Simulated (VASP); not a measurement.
A run of VASP 6.6.1 is set up as follows.

INCAR

```
SYSTEM = TaTe
PREC = Accurate ; ENCUT = 500
EDIFF = 1E-6 ; ISMEAR = -1
SIGMA = 0.05 ; LREAL = .False.
LASPH = .True. ; NELM = 120
ALGO = Normal ; ISIF = 2
LWAVE = .False. ; LCHARG = .True.
GGA = RP ; LELF = .True.
LVHAR = .True. ; NBANDS = 16
GGA_COMPAT = .False.
```

KPOINTS

```
Automatic mesh
0
Gamma
  7 7 7
  0 0 0
```

File POSCAR:

```
TaTe
1.0
    3.4378581282      0.0000000000      0.0000000000
    0.0000000000      3.4378581282      0.0000000000
    0.0000000000      0.0000000000      3.4378581282
Ta Te
1 1
Direct
    0.0000000000      0.0000000000      0.0000000000
    0.5000000000      0.5000000000      0.5000000000
```

Potentials or basis: VASP PAW PBE potentials, release 64 (Ta_pv, Te).

Run with:

```sh
$ cat potpaw_PBE.64/Ta_pv/POTCAR potpaw_PBE.64/Te/POTCAR > POTCAR
$ mpirun -np 1 vasp_std > vasp.out
```

Estimate the band gap on the k mesh.

zero (an odd number of electrons rules out a gap without spin polarisation).

What does it give for the pressure?

-0.1 GPa.

Caveat: the PAW data sets were made with another functional, which shifts forces and pressure a little; spin-orbit coupling is left out, which moves the levels of the heavy elements.

Time and hardware: the RPBE single point behind this (2 atoms in its input) took 27 s of wall time on one MPI rank of Intel Xeon 8259CL. The host was shared, so the time is rough.
